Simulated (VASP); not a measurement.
Crystal: ZnO.

```
Zn O
1.0
     1.62500   -2.81458    0.00000
     1.62500    2.81458    0.00000
     0.00000    0.00000    5.20700
Zn O
2 2
Direct
  0.33333 0.66667 0.00000
  0.66667 0.33333 0.50000
  0.33333 0.66667 0.38200
  0.66667 0.33333 0.88200
```

```yaml
Program: VASP 6.6.1
Task: relaxation of cell and atoms
Functional: PBE
Potentials_or_basis: VASP PAW PBE potentials, release 64 (Zn, O)
Cutoff: 600 eV
k_mesh: 6 × 6 × 4
Occupations: gaussian, width 0.01 eV
Spin: no spin polarisation
```

At the start: pressure 5.7 GPa; volume 11.91 Å³/atom.

Where does the relaxation end?

Over 9 steps the energy falls by 8.5 meV/atom and the volume is 12.40 Å³/atom (+4.1 %); space group P6_3mc (No. 186, to 0.1 Å) before and after.

The path:
| step | energy change (eV) | largest force (eV/Å) | pressure (GPa) | volume (Å³) |
| --- | --- | --- | --- | --- |
| 1 | 0.0000 | 0.0329 | 5.68 | 47.63 |
| 2 | -0.0253 | 0.0199 | -2.48 | 50.60 |
| 3 | -0.0333 | 0.0237 | 0.03 | 49.58 |
| 4 | -0.0333 | 0.0235 | -0.10 | 49.62 |
| 5 | -0.0335 | 0.0221 | -0.07 | 49.62 |
| 6 | -0.0338 | 0.0175 | -0.08 | 49.63 |
| 7 | -0.0338 | 0.0164 | -0.08 | 49.63 |
| 8 | -0.0339 | 0.0091 | 0.08 | 49.56 |
| 9 | -0.0339 | 0.0006 | 0.01 | 49.58 |

Final structure:
```cif
data_structure
_symmetry_space_group_name_H-M 'P 1'
_symmetry_Int_Tables_number 1
_cell_length_a 3.2861
_cell_length_b 3.2861
_cell_length_c 5.3020
_cell_angle_alpha 90.000
_cell_angle_beta 90.000
_cell_angle_gamma 120.000
_cell_volume 49.58
loop_
_atom_site_label
_atom_site_type_symbol
_atom_site_fract_x
_atom_site_fract_y
_atom_site_fract_z
_atom_site_occupancy
Zn1 Zn 0.33333 0.66667 0.00141 1
Zn2 Zn 0.66667 0.33333 0.50141 1
O1 O 0.33333 0.66667 0.38059 1
O2 O 0.66667 0.33333 0.88059 1
```

Time and hardware: the PBE cell relaxation behind this (4 atoms in its input) took 3.1 min (wall time) on one MPI rank of Intel Xeon 8481C. Launch command: `mpirun -np 1 vasp_std > vasp.out`. The host was shared with other jobs, which can slow a run.
